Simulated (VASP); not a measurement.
# RaN2H4 in VASP: single point with PBE

Aim: the single point of RaN2H4 with PBE.

Everything below comes from runs of VASP 6.6.1. Logs are shortened: lines on timing, memory, paths and dates and some standing lists are left out, and cuts for length are marked.

## Step 1: The cell of the first run

The cell holds a molecule in a box, 7 atoms: a = 9.240 Å, b = 11.550 Å, c = 15.020 Å, α = 90.00°, β = 90.00°, γ = 90.00°.

## Step 2: Single point, PBE

File INCAR:

```
PREC = Accurate
ENCUT = 520
EDIFF = 1E-6
ISMEAR = 0
SIGMA = 0.01
LREAL = F
LASPH = T
NELM = 120
ALGO = Normal
ISIF = 2
LWAVE = F
LCHARG = F
GGA = PE
NBANDS = 21
GGA_COMPAT = F
NELMDL = -8
```

File KPOINTS:

```
Automatic mesh
0
Gamma
  1 1 1
```

File POSCAR:

```
RaH4N2
1.0
    9.2400000000      0.0000000000      0.0000000000
    0.0000000000     11.5500000000      0.0000000000
    0.0000000000      0.0000000000     15.0200000000
Ra N H
1 2 4
Direct
    0.4963322500      0.6104666700      0.4999474000
    0.5071471900      0.4788874500      0.6328715000
    0.4914664500      0.4790077900      0.3669081200
    0.5132824700      0.4964900400      0.7001185100
    0.5082868000      0.3896103900      0.6306897500
    0.4927586600      0.3897368000      0.3690905500
    0.4870129900      0.4964917700      0.2996005300
```

Potentials or basis: VASP PAW PBE potentials, release 64 (Ra_sv, N, H).

On the command line:

```bash
$ cat potpaw_PBE.64/Ra_sv/POTCAR potpaw_PBE.64/N/POTCAR potpaw_PBE.64/H/POTCAR > POTCAR
$ mpirun -np 1 vasp_gam > vasp.out
```

OUTCAR:

```text
PREC = Accurate
   ENCUT = 520
   EDIFF = 1E-6
   ISMEAR = 0
   LREAL = F
   LASPH = T
   NELM = 120
   ISIF = 2
   GGA = PE
   NELMDL = -8

 ion  position               nearest neighbor table
   1  0.496  0.610  0.500-   3 2.51   2 2.51
   2  0.507  0.479  0.633-   5 1.03   4 1.03   1 2.51
   3  0.491  0.479  0.367-   6 1.03   7 1.03   1 2.51
   4  0.513  0.496  0.700-   2 1.03
   5  0.508  0.390  0.631-   2 1.03
   6  0.493  0.390  0.369-   3 1.03
   7  0.487  0.496  0.300-   3 1.03

  LATTYP: Found a simple orthorhombic cell.
 ALAT       =     9.2400000000
 B/A-ratio  =     1.2500000000
 C/A-ratio  =     1.6255411255

  Lattice vectors:

 A1 = (   9.2400000000,   0.0000000000,   0.0000000000)
 A2 = (   0.0000000000,  11.5500000000,   0.0000000000)
 A3 = (   0.0000000000,   0.0000000000,  15.0200000000)

Analysis of symmetry for initial positions (statically):
=====================================================================
 Subroutine PRICEL returns:
 Original cell was already a primitive cell.

 Routine SETGRP: Setting up the symmetry group for a
 simple orthorhombic supercell.

 Subroutine GETGRP returns: Found  1 space group operations
 (whereof  1 operations were pure point group operations)
 out of a pool of  8 trial point group operations.

The static configuration has the point symmetry C_1 .

Analysis of symmetry for dynamics (positions and initial velocities):
=====================================================================
 Subroutine PRICEL returns:
 Original cell was already a primitive cell.

 Routine SETGRP: Setting up the symmetry group for a
 simple orthorhombic supercell.

 Subroutine GETGRP returns: Found  1 space group operations
 (whereof  1 operations were pure point group operations)
 out of a pool of  8 trial point group operations.

The dynamic configuration has the point symmetry C_1 .

 Subroutine INISYM returns: Found  1 space group operations
 (whereof  1 operations are pure point group operations),
 and found     1 'primitive' translations

----------------------------------------------------------------------------------------

                                     Primitive cell

  volume of cell :    1602.9644

  direct lattice vectors                    reciprocal lattice vectors
     9.240000000  0.000000000  0.000000000     0.108225108  0.000000000  0.000000000
     0.000000000 11.550000000  0.000000000     0.000000000  0.086580087  0.000000000
     0.000000000  0.000000000 15.020000000     0.000000000  0.000000000  0.066577896

  length of vectors
     9.240000000 11.550000000 15.020000000     0.108225108  0.086580087  0.066577896

  position of ions in fractional coordinates (direct lattice)
     0.496332250  0.610466670  0.499947400
     0.507147190  0.478887450  0.632871500
     0.491466450  0.479007790  0.366908120
     0.513282470  0.496490040  0.700118510
     0.508286800  0.389610390  0.630689750
     0.492758660  0.389736800  0.369090550
     0.487012990  0.496491770  0.299600530

  ion indices of the primitive-cell ions
   primitive index   ion index
                 1           1
                 2           2
                 3           3
                 4           4
                 5           5
                 6           6
                 7           7

----------------------------------------------------------------------------------------

 KPOINTS: Automatic mesh

Automatic generation of k-mesh.
 Grid dimensions read from file:
 generate k-points for:    1    1    1

 Generating k-lattice:

  Cartesian coordinates                     Fractional coordinates (reciprocal lattice)
     0.108225108  0.000000000  0.000000000     1.000000000  0.000000000  0.000000000
     0.000000000  0.086580087  0.000000000     0.000000000  1.000000000  0.000000000
     0.000000000  0.000000000  0.066577896     0.000000000  0.000000000  1.000000000

  Length of vectors
     0.108225108  0.086580087  0.066577896

  Shift w.r.t. Gamma in fractional coordinates (k-lattice)
     0.000000000  0.000000000  0.000000000

 Subroutine IBZKPT returns following result:
 ===========================================

 Found      1 irreducible k-points:

 Following reciprocal coordinates:
            Coordinates               Weight
  0.000000  0.000000  0.000000      1.000000
   k-points           NKPTS =      1   k-points in BZ     NKDIM =      1   number of bands    NBANDS=     21
   number of dos      NEDOS =    301   number of ions     NIONS =      7
   total plane-waves  NPLWV = 705600
   dimension x,y,z NGX =    70 NGY =   90 NGZ =  112
   dimension x,y,z NGXF=   140 NGYF=  180 NGZF=  224
   ions per type =               1   2   4
   NGX,Y,Z   is equivalent  to a cutoff of  12.59, 12.95, 12.40 a.u.
   NGXF,Y,Z  is equivalent  to a cutoff of  25.19, 25.91, 24.79 a.u.
 SYSTEM =  unknown system
   PREC   = accura    normal or accurate (medium, high low for compatibility)
   ISTART =      0    job   : 0-new  1-cont  2-samecut
   ICHARG =      2    charge: 1-file 2-atom 10-const
   ISPIN  =      1    spin polarized calculation?
   LNONCOLLINEAR =      F non collinear calculations
   LSORBIT =      F    spin-orbit coupling
   LASPH  =      T    aspherical Exc in radial PAW
   ENCUT  =  520.0 eV  38.22 Ry    6.18 a.u.  17.18 21.48 27.93*2*pi/ulx,y,z
   NELM   =    120;   NELMIN=  2; NELMDL= -8     # of ELM steps
   EDIFF  = 0.1E-05   stopping-criterion for ELM
   LREAL  =      F    real-space projection
   EDIFFG = 0.1E-04   stopping-criterion for IOM
   NSW    =      0    number of steps for IOM
   IBRION =     -1    ionic relax: 0-MD 1-quasi-New 2-CG
   NFREE  =      0    steps in history (QN), initial steepest desc. (CG)
   ISIF   =      2    stress and relaxation
   ISYM   =      2    0-nonsym 1-usesym 2-fastsym
   POTIM  = 0.5000    time-step for ionic-motion
   TEBEG  =    0.0;   TEEND  =   0.0 temperature during run
   PSTRESS=    0.0 pullay stress
   NELECT =      24.0000    total number of electrons
   NUPDOWN=      -1.0000    fix difference up-down
   EMIN   =  10.00;   EMAX   =-10.00  energy-range for DOS
   EFERMI =   0.00;   METHOD = LEGACY
   ISMEAR =     0;   SIGMA  =   0.01  broadening in eV -4-tet -1-fermi 0-gaus
   EFERMI_NEDOS =   21; number of points for ismear=-14 and -15
   IALGO  =     38    algorithm
   IMIX   =      4    mixing-type and parameters
     AMIX     =   0.40;   BMIX     =  1.00
     AMIX_MAG =   1.60;   BMIX_MAG =  1.00
  volume/ion in A,a.u.               =     228.99      1545.33
  Fermi-wavevector in a.u.,A,eV,Ry     =   0.403494  0.762493  2.215131  0.162808
  Thomas-Fermi vector in A             =   1.354480
   LORBIT       =      0    0 simple, 1 ext, 2 COOP (PROOUT), +10 PAW based schemes
   GGA     = PE    functional components
   LHFCALC =     F    Hartree Fock is set to
   AEXX    =    0.0000 exact exchange contribution
   IVDW    =     0    specifies the selected vdW correction
   LEPSILON=     F    determine dielectric tensor
   LRPA    =     F    only Hartree local field effects (RPA)
 non-spin polarized calculation
 Gauss-broadening in eV      SIGMA  =   0.01
  energy-cutoff  :      520.00
  volume of cell :     1602.96
 maximum number of plane-waves:     21588
 NGX is ok and might be reduce to    70
   NGX = 35   NGY = 43   NGZ = 55

 number of electron      23.9999997 magnetization

 Free energy of the ion-electron system (eV)
  ---------------------------------------------------
  ext. energy  EPLUGINS =         0.00000000
  ---------------------------------------------------
  free energy    TOTEN  =       -32.81942269 eV

  energy without entropy =      -32.81942269  energy(sigma->0) =      -32.81942269

 E-fermi :  -3.4861     XC(G=0):  -1.0781

 val. band max:       -3.5718683587   @ k =   0.0000   0.0000   0.0000
 cond. band min:      -1.6331683342   @ k =   0.0000   0.0000   0.0000
 fundamental gap:      1.9387000245
 Fermi energy:        -3.4861245065

 k-point     1 :       0.0000    0.0000    0.0000
  band No.  band energies     occupation
      1     -32.8760      2.00000
      2     -17.9762      2.00000
      3     -17.8955      2.00000
      4     -14.8410      2.00000
      5     -14.6496      2.00000
      6     -14.4213      2.00000
      7      -8.9271      2.00000
      8      -8.8685      2.00000
      9      -5.8387      2.00000
     10      -5.5792      2.00000
     11      -3.6562      2.00000
     12      -3.5719      2.00000
     13      -1.6332      0.00000
     14      -0.1948      0.00000
     15      -0.0499      0.00000
     16      -0.0325      0.00000
     17       0.0950      0.00000
     18       0.6088      0.00000
     19       0.6998      0.00000
     20       0.8118      0.00000
     21       0.8570      0.00000

------------------------ aborting loop because EDIFF is reached ----------------------------------------

  FORCE on cell =-STRESS in cart. coord.  units (eV):
  Direction    XX          YY          ZZ          XY          YZ          ZX
  --------------------------------------------------------------------------------------
  -------------------------------------------------------------------------------------
  Total        0.0517826     -1.3660432     -1.7772141      0.0152439      0.0055374     -0.0638571
  in kB        0.0517572     -1.3653724     -1.7763414      0.0152364      0.0055347     -0.0638257
  external PRESSURE =      -1.0299855 kB  Pullay stress =       0.0000000 kB

 VOLUME and BASIS-vectors are now :
 -----------------------------------------------------------------------------
  energy-cutoff  :      520.00
  volume of cell :     1602.96
      direct lattice vectors                 reciprocal lattice vectors
     9.240000000  0.000000000  0.000000000     0.108225108  0.000000000  0.000000000
     0.000000000 11.550000000  0.000000000     0.000000000  0.086580087  0.000000000
     0.000000000  0.000000000 15.020000000     0.000000000  0.000000000  0.066577896

 POSITION                                       TOTAL-FORCE (eV/Angst)
 -----------------------------------------------------------------------------------
      4.58611      7.05089      7.50921         0.008145     -0.443822      0.004712
      4.68604      5.53115      9.50573         0.016763     -0.066176      0.068468
      4.54115      5.53254      5.51096        -0.009933     -0.070017     -0.070362
      4.74273      5.73446     10.51578        -0.021029      0.040154     -0.281277
      4.69657      4.50000      9.47296        -0.007919      0.250100     -0.074867
      4.55309      4.50146      5.54374         0.003169      0.247014      0.075724
      4.50000      5.73448      4.50000         0.010803      0.042746      0.277602
 -----------------------------------------------------------------------------------
    total drift:                               -0.000201     -0.000460      0.000000

  FREE ENERGIE OF THE ION-ELECTRON SYSTEM (eV)
  ---------------------------------------------------
  free  energy   TOTEN  =       -32.8194226885 eV

  energy  without entropy=      -32.8194226885  energy(sigma->0) =      -32.81942269
```

Run time: 6.6 min. Hardware: 1 thread of Intel Xeon 8259CL, shared host; peak memory 1.2 GiB.

What came out:

| Quantity | Value |
| --- | --- |
| Free energy | -32.8194 eV |
| Largest force | 0.444 eV/Å |
| Gap between the frontier levels | 1.94 eV |

Forces on the atoms (eV/Å):
```
Ra   0.008 -0.444  0.005
N    0.017 -0.066  0.068
N   -0.010 -0.070 -0.070
H   -0.021  0.040 -0.281
H   -0.008  0.250 -0.075
H    0.003  0.247  0.076
H    0.011  0.043  0.278
```

Levels at points of the mesh, in eV from the valence-band top:
```tsv
k point	band 8	band 9	band 10	band 11	band 12	band 13	band 14	band 15	band 16	band 17
(0.00, 0.00, 0.00)	-5.30	-2.27	-2.01	-0.08	0.00	1.94	3.38	3.52	3.54	3.67
```

Caveat: spin-orbit coupling is left out, which moves the levels of the heavy elements.
